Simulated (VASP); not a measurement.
# BeS3 (Fm-3m) in VASP: notebook, part 2 of 2

VASP 6.6.1. The steps go on from the part before.

## (4) Relaxation of cell and atoms, PBE

This run uses another cell than the first one, of 14.18 Å³/atom.

INCAR

```
PREC = Accurate ; ENCUT = 600
EDIFF = 1E-7 ; ISMEAR = 0
SIGMA = 0.1 ; LREAL = False
LASPH = True ; NELM = 120
ALGO = Normal ; ISIF = 3
LWAVE = False ; LCHARG = False
GGA = PE ; IBRION = 2
NSW = 90 ; EDIFFG = -0.04
GGA_COMPAT = False ; NELMIN = 4
```

KPOINTS

```
regular mesh
0
Gamma
  6 6 6
```

POSCAR

```
BeS3
1.0
    0.0000000000      3.0494815187      3.0494815187
    3.0494815187      0.0000000000      3.0494815187
    3.0494815187      3.0494815187      0.0000000000
Be S
1 3
Direct
    0.0000000000      0.0000000000      0.0000000000
    0.5000000000      0.5000000000      0.5000000000
    0.2500000000      0.2500000000      0.2500000000
    0.7500000000      0.7500000000      0.7500000000
```

Potentials or basis: VASP PAW PBE potentials, release 64 (Be, S).

Launch:

```
> cat potpaw_PBE.64/Be/POTCAR potpaw_PBE.64/S/POTCAR > POTCAR
> mpirun -np 1 vasp_std > vasp.out
```

OUTCAR:

```text
PREC = Accurate
   ENCUT = 600
   EDIFF = 1E-7
   ISMEAR = 0
   LREAL = False
   LASPH = True
   NELM = 120
   ISIF = 3
   GGA = PE
   IBRION = 2
   NSW = 90
   EDIFFG = -0.04
   NELMIN = 4

 ion  position               nearest neighbor table
   1  0.000  0.000  0.000-
   2  0.500  0.500  0.500-   3 2.64   3 2.64   3 2.64   4 2.64   4 2.64   4 2.64   4 2.64   3 2.64

   3  0.250  0.250  0.250-   2 2.64   2 2.64   2 2.64   2 2.64
   4  0.750  0.750  0.750-   2 2.64   2 2.64   2 2.64   2 2.64

  LATTYP: Found a face centered cubic cell.
 ALAT       =     6.0989630374

  Lattice vectors:

 A1 = (   0.0000000000,   3.0494815187,   3.0494815187)
 A2 = (   3.0494815187,   0.0000000000,   3.0494815187)
 A3 = (   3.0494815187,   3.0494815187,   0.0000000000)

Analysis of symmetry for initial positions (statically):
=====================================================================
 Subroutine PRICEL returns:
 Original cell was already a primitive cell.

 Routine SETGRP: Setting up the symmetry group for a
 face centered cubic supercell.

 Subroutine GETGRP returns: Found 48 space group operations
 (whereof 48 operations were pure point group operations)
 out of a pool of 48 trial point group operations.

The static configuration has the point symmetry O_h .

Analysis of symmetry for dynamics (positions and initial velocities):
=====================================================================
 Subroutine PRICEL returns:
 Original cell was already a primitive cell.

 Routine SETGRP: Setting up the symmetry group for a
 face centered cubic supercell.

 Subroutine GETGRP returns: Found 48 space group operations
 (whereof 48 operations were pure point group operations)
 out of a pool of 48 trial point group operations.

The dynamic configuration has the point symmetry O_h .

[... 175 lines left out ...]
  free  energy   TOTEN  =       -12.5376549963 eV

  energy  without entropy=      -12.5259966777  energy(sigma->0) =      -12.53182584

--------------------------------------- Ionic step        2  -------------------------------------------

 number of electron      20.0000002 magnetization

 Free energy of the ion-electron system (eV)
  ---------------------------------------------------
  ext. energy  EPLUGINS =         0.00000000
  ---------------------------------------------------
  free energy    TOTEN  =       -12.53879278 eV

  energy without entropy =      -12.52752247  energy(sigma->0) =      -12.53315762

 E-fermi :   7.6496     XC(G=0): -11.0109

 val. band max:        7.5964964354   @ k =   0.3333   0.0000   0.0000
 cond. band min:       7.6654959282   @ k =   0.5000   0.3333   0.1667
 fundamental gap:      0.0689994928
 Fermi energy:         7.6496338281

 k-point     1 :       0.0000    0.0000    0.0000
  band No.  band energies     occupation
      1      -9.2133      2.00000
      2      -3.3281      2.00000
      3      -2.1209      2.00000
      4       3.3415      2.00000
      5       3.3415      2.00000
      6       3.3415      2.00000
      7       3.3832      2.00000
      8       3.3832      2.00000
      9       3.3832      2.00000
     10       6.5727      2.00000
     11       6.5727      2.00000
     12       6.5727      2.00000
     13       9.8010      0.00000
     14      12.1085      0.00000
[... 241 lines left out ...]
      1      -6.2679      2.00000
      2      -6.0195      2.00000
      3      -5.2106      2.00000
      4      -0.1987      2.00000
      5       1.5610      2.00000
      6       3.3118      2.00000
      7       4.2041      2.00000
      8       6.8515      2.00000
      9       7.5102      1.95135
     10       8.0408      0.00000
     11       8.4058      0.00000
     12       8.6423      0.00000
     13      11.7572      0.00000
     14      13.1304      0.00000

------------------------ aborting loop because EDIFF is reached ----------------------------------------

  FORCE on cell =-STRESS in cart. coord.  units (eV):
  Direction    XX          YY          ZZ          XY          YZ          ZX
  --------------------------------------------------------------------------------------
  -------------------------------------------------------------------------------------
  Total        0.0000930      0.0000930      0.0000930      0.0000000      0.0000000      0.0000000
  in kB        0.0026515      0.0026515      0.0026515      0.0000000      0.0000000      0.0000000
  external PRESSURE =       0.0026515 kB  Pullay stress =       0.0000000 kB

 VOLUME and BASIS-vectors are now :
 -----------------------------------------------------------------------------
  energy-cutoff  :      600.00
  volume of cell :       56.20
      direct lattice vectors                 reciprocal lattice vectors
    -0.000000000  3.040285563  3.040285563    -0.164458236  0.164458236  0.164458236
     3.040285563 -0.000000000  3.040285563     0.164458236 -0.164458236  0.164458236
     3.040285563  3.040285563  0.000000000     0.164458236  0.164458236 -0.164458236

 POSITION                                       TOTAL-FORCE (eV/Angst)
 -----------------------------------------------------------------------------------
     -0.00000      3.04029      3.04029        -0.000000      0.000000      0.000000
      3.04029      3.04029      3.04029        -0.000000      0.000000      0.000000
      1.52014      1.52014      1.52014        -0.000000     -0.000000     -0.000000
      4.56043      4.56043      4.56043         0.000000      0.000000      0.000000
 -----------------------------------------------------------------------------------
    total drift:                                0.000000      0.000000      0.000000

  FREE ENERGIE OF THE ION-ELECTRON SYSTEM (eV)
  ---------------------------------------------------
  free  energy   TOTEN  =       -12.5387927777 eV

  energy  without entropy=      -12.5275224658  energy(sigma->0) =      -12.53315762

 reached required accuracy - stopping structural energy minimisation
```

OSZICAR:

```text
N       E                     dE             d eps       ncg     rms          rms(c)
DAV:   1     0.949544169409E+02    0.94954E+02   -0.10247E+04   448   0.142E+03
DAV:   2    -0.581473825040E+01   -0.10077E+03   -0.96979E+02   594   0.220E+02
DAV:   3    -0.125023486064E+02   -0.66876E+01   -0.65202E+01   568   0.613E+01
[... 18 lines left out ...]
DAV:   5    -0.125387904879E+02    0.77280E-05   -0.35256E-05   574   0.370E-02    0.188E-02
DAV:   6    -0.125387918893E+02   -0.14013E-05   -0.20449E-06   526   0.100E-02    0.840E-03
DAV:   7    -0.125387926527E+02   -0.76341E-06   -0.23903E-07   394   0.359E-03    0.198E-03
DAV:   8    -0.125387927679E+02   -0.11520E-06   -0.75243E-08   302   0.173E-03    0.531E-04
DAV:   9    -0.125387927777E+02   -0.97931E-08   -0.74373E-09   284   0.817E-04
   2 F= -.12538793E+02 E0= -.12533158E+02  d E =-.113778E-02
```

CONTCAR:

```text
BeS3
   1.00000000000000
    -0.0000000000000000    3.0402855630744301    3.0402855630744301
     3.0402855630744301   -0.0000000000000000    3.0402855630744301
     3.0402855630744301    3.0402855630744301    0.0000000000000000
  Be              S
     1     3
Direct
     1.0000000000000000    0.0000000000000000    0.0000000000000000
     0.5000000000000000    0.5000000000000000    0.5000000000000000
     0.2500000000000000    0.2500000000000000    0.2500000000000000
     0.7500000000000000    0.7500000000000000    0.7500000000000000

  0.00000000E+00  0.00000000E+00  0.00000000E+00
  0.00000000E+00  0.00000000E+00  0.00000000E+00
  0.00000000E+00  0.00000000E+00  0.00000000E+00
  0.00000000E+00  0.00000000E+00  0.00000000E+00
```

Wall time 38 s (1 thread of Intel Xeon 8259CL, shared host); peak memory 0.2 GiB.

What came out:

| Property | Result |
| --- | --- |
| Free energy | -12.5388 eV |
| Relaxed volume | 14.05 Å³/atom |
| Relaxed cell | a = 4.300 Å, b = 4.300 Å, c = 4.300 Å, α = 60.00°, β = 60.00°, γ = 60.00° |
| Space group after relaxing (to 0.1 Å) | Fm-3m (No. 225) |
| Energy gained by relaxing | 0.3 meV/atom |
| Ionic steps | 2 |
| Pressure after relaxing | 0.0 GPa |
| Band gap on the k mesh | zero (bands 10 and 11 overlap by 1.74 eV) |

The path:
| step | energy change (eV) | largest force (eV/Å) | pressure (GPa) | volume (Å³) |
| --- | --- | --- | --- | --- |
| 1 | 0.0000 | 0.0000 | -0.71 | 56.72 |
| 2 | -0.0011 | 0.0000 | 0.00 | 56.20 |

Final structure:
```
Be S
1.0
     0.00000    3.04029    3.04029
     3.04029    0.00000    3.04029
     3.04029    3.04029    0.00000
Be S
1 3
Direct
  0.00000 0.00000 0.00000
  0.50000 0.50000 0.50000
  0.25000 0.25000 0.25000
  0.75000 0.75000 0.75000
```

## (5) Single point, PBE

This run uses another cell than the first one, of 14.19 Å³/atom.

INCAR

```
PREC = Accurate
ENCUT = 600
EDIFF = 1E-6
ISMEAR = 0
SIGMA = 0.1
LREAL = F
LASPH = T
NELM = 120
ALGO = Normal
ISIF = 2
LWAVE = F
LCHARG = F
GGA = PE
NBANDS = 18
GGA_COMPAT = F
```

KPOINTS

```
Automatic mesh
0
Gamma
  14 14 14
```

POSCAR

```
BeS3
1.0
    0.0000000000      3.0503200775      3.0503200775
    3.0503200775      0.0000000000      3.0503200775
    3.0503200775      3.0503200775      0.0000000000
Be S
1 3
Direct
    0.0000000000      0.0000000000      0.0000000000
    0.5000000000      0.5000000000      0.5000000000
    0.2500000000      0.2500000000      0.2500000000
    0.7500000000      0.7500000000      0.7500000000
```

Launch:

```
> cat potpaw_PBE.64/Be/POTCAR potpaw_PBE.64/S/POTCAR > POTCAR
> mpirun -np 1 vasp_std > vasp.out
```

Run time: 3 min. Hardware: 1 thread of Intel Xeon 8259CL, shared host; peak memory 0.26 GiB.

It converged, with:

```
Free energy            : -12.4905 eV
Pressure               : -0.1 GPa
Band gap on the k mesh : zero (bands 10 and 11 overlap by 1.96 eV)
```

Levels at points of the mesh, in eV from the Fermi level:
| k point | band 6 | band 7 | band 8 | band 9 | band 10 | band 11 | band 12 | band 13 | band 14 | band 15 |
| --- | --- | --- | --- | --- | --- | --- | --- | --- | --- | --- |
| (0.00, 0.00, 0.00) | -4.32 | -4.31 | -4.31 | -4.31 | -1.15 | -1.15 | -1.15 | 2.01 | 4.42 | 4.42 |
| (0.50, 0.00, 0.00) | -5.05 | -3.97 | -3.97 | -1.39 | 0.54 | 0.87 | 0.87 | 3.81 | 3.91 | 3.91 |
| (0.50, 0.50, 0.00) | -5.61 | -1.16 | -0.44 | -0.44 | 0.54 | 0.88 | 0.88 | 2.85 | 5.55 | 6.40 |

## (6) Relaxation of cell and atoms, PBE

INCAR

```
SYSTEM = BeS3
ALGO     = Normal         ! electronic algorithm
EDIFF    = 1E-7           ! SCF threshold, eV
EDIFFG   = -0.01          ! ionic threshold
ENCUT    = 600            ! plane-wave cutoff, eV
GGA      = PE             ! functional
GGA_COMPAT= .FALSE.      
IBRION   = 2              ! ionic algorithm
ISIF     = 3              ! what is computed and relaxed
ISMEAR   = 0              ! smearing method
LASPH    = .TRUE.         ! aspherical terms in the spheres
LCHARG   = .FALSE.        ! write CHGCAR
LREAL    = .FALSE.        ! projectors in reciprocal space
LWAVE    = .FALSE.        ! write WAVECAR
NELM     = 120            ! most SCF steps
NELMIN   = 4            
NSW      = 100            ! ionic steps
PREC     = Accurate       ! precision mode
SIGMA    = 0.1            ! smearing width, eV
```

KPOINTS

```
k-points
0
G
  14 14 14
  0 0 0
```

POSCAR

```
BeS3
1.0
    0.0000000000      3.0425965326      3.0425965326
    3.0425965326      0.0000000000      3.0425965326
    3.0425965326      3.0425965326      0.0000000000
Be S
1 3
Direct
    0.0000000000      0.0000000000      0.0000000000
    0.5000000000      0.5000000000      0.5000000000
    0.2500000000      0.2500000000      0.2500000000
    0.7500000000      0.7500000000      0.7500000000
```

Potentials or basis: VASP PAW PBE potentials, release 64 (Be, S).

Launch:

```
> cat potpaw_PBE.64/Be/POTCAR potpaw_PBE.64/S/POTCAR > POTCAR
> mpirun -np 1 vasp_std > vasp.out
```

It took 3.1 min on 1 thread of Intel Xeon 8259CL, shared host; peak memory 0.26 GiB.

The run converged. Its results:

```
Free energy                           : -12.4905 eV
Relaxed volume                        : 14.18 Å³/atom
Relaxed cell                          : a = 4.312 Å, b = 4.312 Å, c = 4.312 Å, α = 60.00°, β = 60.00°, γ = 60.00°
Space group after relaxing (to 0.1 Å) : Fm-3m (No. 225)
Energy gained by relaxing             : 0.1 meV/atom
Ionic steps                           : 2
Pressure after relaxing               : 0.0 GPa
Band gap on the k mesh                : zero (bands 10 and 11 overlap by 1.97 eV)
```

Step by step:
```csv
step,energy change (eV),largest force (eV/Å),pressure (GPa),volume (Å³)
1,0.0000,0.0000,0.52,56.33
2,-0.0006,0.0000,-0.01,56.71
```

Final structure:
```yaml
crystal:
  lattice:
    - [0.00000, 3.04934, 3.04934]
    - [3.04934, 0.00000, 3.04934]
    - [3.04934, 3.04934, 0.00000]
  atoms:
    - { symbol: Be, position: [0.00000, 0.00000, 0.00000] }
    - { symbol: S, position: [0.50000, 0.50000, 0.50000] }
    - { symbol: S, position: [0.25000, 0.25000, 0.25000] }
    - { symbol: S, position: [0.75000, 0.75000, 0.75000] }
```

Levels at points of the mesh, in eV from the Fermi level:
```
           k point  band 6  band 7  band 8  band 9  band 10  band 11  band 12  band 13  band 14
(0.00, 0.00, 0.00)   -4.33   -4.32   -4.32   -4.32    -1.15    -1.15    -1.15     2.01     4.41
(0.50, 0.00, 0.00)   -5.05   -3.97   -3.97   -1.39     0.54     0.87     0.87     3.81     3.90
(0.50, 0.50, 0.00)   -5.61   -1.16   -0.44   -0.44     0.54     0.88     0.88     2.85     5.55
```

## (7) The runs side by side

```tsv
task	cell	k mesh	gap on the mesh (eV)	pressure (GPa)	relaxed volume (Å³/atom)
single point	a = 4.303 Å, angles 60.0°, 4 atoms	6 × 6 × 6	none	-0.2	-
relaxation of cell and atoms	relaxed from a = 4.852 Å, angles 60.0°, 4 atoms	4 × 4 × 4	none	0.1	14.15
relaxation of cell and atoms	relaxed from a = 4.313 Å, angles 60.0°, 4 atoms	6 × 6 × 6	none	0.0	14.05
single point	a = 4.314 Å, angles 60.0°, 4 atoms	14 × 14 × 14	none	-0.1	-
relaxation of cell and atoms	relaxed from a = 4.303 Å, angles 60.0°, 4 atoms	14 × 14 × 14	none	0.0	14.18
```

Alike in all rows: level PBE; potentials or basis VASP PAW PBE potentials, release 64 (Be, S); no spin polarisation; cutoff (eV) 600; smearing gaussian 0.1 eV.

Caveats: some runs use coarse meshes; the volume moved by over 15 % at a fixed basis, so the end points are rough (at least some runs).

Total energies depend on the potentials used, so only differences within one code and one set of settings carry meaning.
